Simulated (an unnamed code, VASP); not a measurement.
ZrC in VASP and in the unnamed code

Contents of INCAR:

```
SYSTEM = ZrC
PREC = Accurate
ENCUT = 600
EDIFF = 1E-6
ISMEAR = -1
SIGMA = 0.02
LREAL = .FALSE.
LASPH = .TRUE.
NELM = 120
ALGO = Normal
ISIF = 2
LWAVE = .FALSE.
LCHARG = .TRUE.
GGA = PE
LELF = .TRUE.
LVHAR = .TRUE.
NBANDS = 15
GGA_COMPAT = .FALSE.
```

The input KPOINTS:

```
Automatic mesh
0
G
  15 15 15
  0 0 0
```

Contents of POSCAR:

```
ZrC
1.0
    0.0000000000      2.3650000000      2.3650000000
    2.3650000000      0.0000000000      2.3650000000
    2.3650000000      2.3650000000      0.0000000000
Zr C
1 1
Direct
    0.5000000000      0.5000000000      0.5000000000
    0.0000000000      0.0000000000      0.0000000000
```

Input for the unnamed code:

```yaml
crystal:
  lattice:
    - [0.0, 2.365, 2.365]
    - [2.365, 0.0, 2.365]
    - [2.365, 2.365, 0.0]
  atoms:
    - { symbol: Zr, position: [0.5, 0.5, 0.5] }
    - { symbol: C, position: [0.0, 0.0, 0.0] }
hamiltonian:
  xc: pbe
kpoints:
  mp_grid: { grid: [15, 15, 15] }
scf:
  occupations: { method: fermi_dirac, width: 0.02 }
  convergence: { dr2_threshold: 1.0e-09 }
basis:
  ecutwfc: 600
output:
  eigenvalues: true
  forces: true
  stress: true
```

Alike in both runs: task single point; functional PBE; k mesh 15 × 15 × 15; occupations fermi-dirac, width 0.02 eV; no spin polarisation.

|  | VASP | unnamed code |
| --- | --- | --- |
| version | VASP 6.6.1 | unnamed code |
| potentials or method | VASP PAW PBE potentials, release 64 (Zr_sv, C) | scalar-relativistic, plane waves, PAW |
| plane-wave cutoff (eV) | 600 | 600 |
| valence electrons in the cell | 16 | 16 |

|  | VASP | unnamed code | unnamed code less VASP |
| --- | --- | --- | --- |
| gap on the k mesh at the Fermi level (eV) | none | none | - |
| pressure (GPa) | -2.8 | -3.0 | -0.15 |

A gap of «none» marks a metal or a gap that the smearing closes. The unnamed code's warnings: stress scf threshold loose.

How long it took:

|  | VASP | unnamed code |
| --- | --- | --- |
| wall time | not given | 1.7 s |
| run on | 1 core | 2 threads |
| processor | Intel Xeon 8259CL | Arm Neoverse V1 |
| launch command | `mpirun -np 1 vasp_std > vasp.out` | `dft run input.yaml --threads 2 --pin off --max-ram 4096MiB --backend cpu --events-out ev --progress --plain --runs-dir out` |

Each run was timed once on a host shared with other jobs, which can slow it. A run may also have computed things that aren't shown. The unnamed code was a development build.
